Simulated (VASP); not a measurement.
Input of a VASP 6.6.1 run:

The input POSCAR:

```
TaN2
1.0
    0.0000000000      3.2357640000      3.2357640000
    3.2357640000      0.0000000000      3.2357640000
    3.2357640000      3.2357640000      0.0000000000
N Ta
4 2
Direct
    0.6250000000      0.6250000000      0.6250000000
    0.1250000000      0.6250000000      0.6250000000
    0.6250000000      0.6250000000      0.1250000000
    0.6250000000      0.1250000000      0.6250000000
    0.0000000000      0.0000000000      0.0000000000
    0.2500000000      0.2500000000      0.2500000000
```

The input INCAR.step1:

```
PREC     = Accurate       # precision mode
ENCUT    = 660            # plane-wave cutoff, eV
ISMEAR   = -1             # smearing method
SIGMA    = 0.1            # smearing width, eV
LREAL    = F              # projectors in reciprocal space
LASPH    = T              # aspherical terms in the spheres
NELM     = 120            # most SCF steps
NBANDS   = 30             # bands
GGA      = PE             # functional
ALGO     = Normal         # electronic algorithm
EDIFF    = 1E-5           # SCF threshold, eV
LWAVE    = T              # write WAVECAR
LCHARG   = F              # write CHGCAR
GGA_COMPAT= F
```

The input INCAR.step2:

```
PREC     = Accurate       # precision mode
ENCUT    = 660            # plane-wave cutoff, eV
EDIFF    = 1E-6           # SCF threshold, eV
ISMEAR   = -1             # smearing method
SIGMA    = 0.1            # smearing width, eV
LREAL    = F              # projectors in reciprocal space
LASPH    = T              # aspherical terms in the spheres
NELM     = 120            # most SCF steps
ALGO     = Normal         # electronic algorithm
ISIF     = 2              # what is computed and relaxed
LWAVE    = F              # write WAVECAR
LCHARG   = T              # write CHGCAR
METAGGA  = R2SCAN         # meta-GGA
LMIXTAU  = T            
LELF     = T              # ELF
LVHAR    = T            
NBANDS   = 30             # bands
ISTART   = 1            
GGA_COMPAT= F
```

Contents of KPOINTS:

```
Automatic mesh
0
Gamma
  9 9 9
```

Potentials or basis: VASP PAW PBE potentials, release 64 (N, Ta_pv).

Command:

```sh
$ cat potpaw_PBE.64/N/POTCAR potpaw_PBE.64/Ta_pv/POTCAR > POTCAR
$ cp INCAR.step1 INCAR
$ mpirun -np 1 vasp_std > vasp.out
$ cp INCAR.step2 INCAR
$ mpirun -np 1 vasp_std > vasp.out
```

(1) Estimate the band gap on the k mesh.

(2) What does it give for the pressure?

## Answers

(1) zero (bands 21 and 22 overlap by 1.96 eV).

(2) -24.2 GPa.

Caveat: the cell stands under tension; the PAW data sets were made with another functional, which shifts forces and pressure a little; spin-orbit coupling is left out, which moves the levels of the heavy elements.

The r2SCAN single point behind this (6 atoms in its input) needed 7.2 min of wall time on one MPI rank of Intel Xeon (Emerald Rapids). The host was shared with other jobs.
